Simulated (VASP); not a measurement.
# Lu: single point with r2SCAN

The system is Lu.

```xyz
1
Lattice="3.2165 0.0000 0.0000 0.0000 3.2165 0.0000 0.0000 0.0000 3.2165" Properties=species:S:1:pos:R:3 pbc="T T T"
Lu    0.0000    0.0000    0.0000
```

This isn't the form of Lu at room conditions, which is hcp.

```
Program             : VASP 6.6.1
Task                : single point
Functional          : r2SCAN
Potentials or basis : VASP PAW PBE potentials, release 64 (Lu)
Cutoff              : 520 eV
k mesh              : 11 × 11 × 11
Occupations         : fermi-dirac, width 0.1 eV
Spin                : no spin polarisation
```

The pressure is -1.0 GPa and the band gap on the k mesh is zero (an odd number of electrons rules out a gap without spin polarisation).

Levels at points of the mesh, in eV from the Fermi level:
| k point | band 8 | band 9 | band 10 | band 11 | band 12 | band 13 | band 14 | band 15 | band 16 | band 17 |
| --- | --- | --- | --- | --- | --- | --- | --- | --- | --- | --- |
| (0.00, 0.00, 0.00) | -5.78 | -5.76 | -5.76 | -5.76 | -5.72 | -0.32 | -0.32 | 6.20 | 6.20 | 6.20 |

Wall time 2.5 min on 1 thread of Intel Xeon 8259CL, with other jobs on the host, peak memory 0.17 GiB.

Caveat: the PAW data sets were made with another functional, which shifts forces and pressure a little; spin-orbit coupling is left out, which moves the levels of the heavy elements.
